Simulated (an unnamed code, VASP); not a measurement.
**Yb: VASP beside the unnamed code**

INCAR

```
PREC     = Accurate       # precision mode
ENCUT    = 600            # plane-wave cutoff, eV
EDIFF    = 1E-6           # SCF threshold, eV
ISMEAR   = 0              # smearing method
SIGMA    = 0.1            # smearing width, eV
LREAL    = False          # projectors in reciprocal space
LASPH    = True           # aspherical terms in the spheres
NELM     = 60             # most SCF steps
ALGO     = Normal         # electronic algorithm
ISIF     = 3              # what is computed and relaxed
LWAVE    = False          # write WAVECAR
LCHARG   = False          # write CHGCAR
GGA      = PE             # functional
IBRION   = 2              # ionic algorithm
NSW      = 100            # ionic steps
EDIFFG   = -0.005         # ionic threshold
```

The input KPOINTS:

```
Automatic mesh
0
Gamma
  14 14 14
```

POSCAR

```
Yb
1.0
    0.0000000000      2.6117895415      2.6117895415
    2.6117895415      0.0000000000      2.6117895415
    2.6117895415      2.6117895415      0.0000000000
Yb
1
Direct
    0.0000000000      0.0000000000      0.0000000000
```

Input for the unnamed code:

```yaml
crystal:
  lattice:
    - [0.0, 2.6117895415, 2.6117895415]
    - [2.6117895415, 0.0, 2.6117895415]
    - [2.6117895415, 2.6117895415, 0.0]
  atoms:
    - { symbol: Yb, position: [0.0, 0.0, 0.0] }
basis:
  ecutwfc: 420
kpoints:
  mp_grid: { grid: [14, 14, 14] }
hamiltonian:
  xc: pbe
scf:
  occupations: { method: gaussian, width: 0.1 }
output:
  forces: true
  stress: true
  eigenvalues: true
  write_density: true
  write_potential: true
  elf: true
  volumetric_format: npy
relax:
  adjacent_minimum: "off"
  f_tol: 0.005
  max_steps: 80
  cell: { stress_tol: 0.05 }
```

Alike in both runs: task relaxation of cell and atoms; functional PBE; k mesh 14 × 14 × 14; occupations gaussian, width 0.1 eV; no spin polarisation.

|  | VASP | unnamed code |
| --- | --- | --- |
| version | VASP 6.6.1 | unnamed code |
| potentials or method | VASP PAW PBE potentials, release 64 (Yb) | scalar-relativistic, plane waves, PAW |
| plane-wave cutoff (eV) | 600 | 420 |
| valence electrons in the cell | 24 | 24 |

The unnamed code gave:

| Property | Result |
| --- | --- |
| gap on the k mesh at the Fermi level, each at its own relaxed structure (eV) | 0.02 |
| relaxed volume (Å³/atom) | 35.63 |
| relaxed length of the cell vector where the two differ most in proportion (Å) | 3.694 |

Problem. Which values does VASP return?

Solution. gap on the k mesh at the Fermi level, each at its own relaxed structure (eV): 0.01; relaxed volume (Å³/atom): 36.02; relaxed length of the cell vector where the two differ most in proportion (Å): 3.707.

Spin-orbit coupling is off throughout.

Run times:

- unnamed code: 5.3 s of wall time on 2 threads of an Arm Neoverse V1, started by `dft run input.yaml --threads 2 --pin off --max-ram 5632MiB --backend cpu --events-out ev --progress --plain --runs-dir out`.

Each run was timed once on a host shared with other jobs, which can slow it. The unnamed code's time covers its whole relaxation, of 2 steps. The unnamed code was a development build. These times show the scale of the cost.
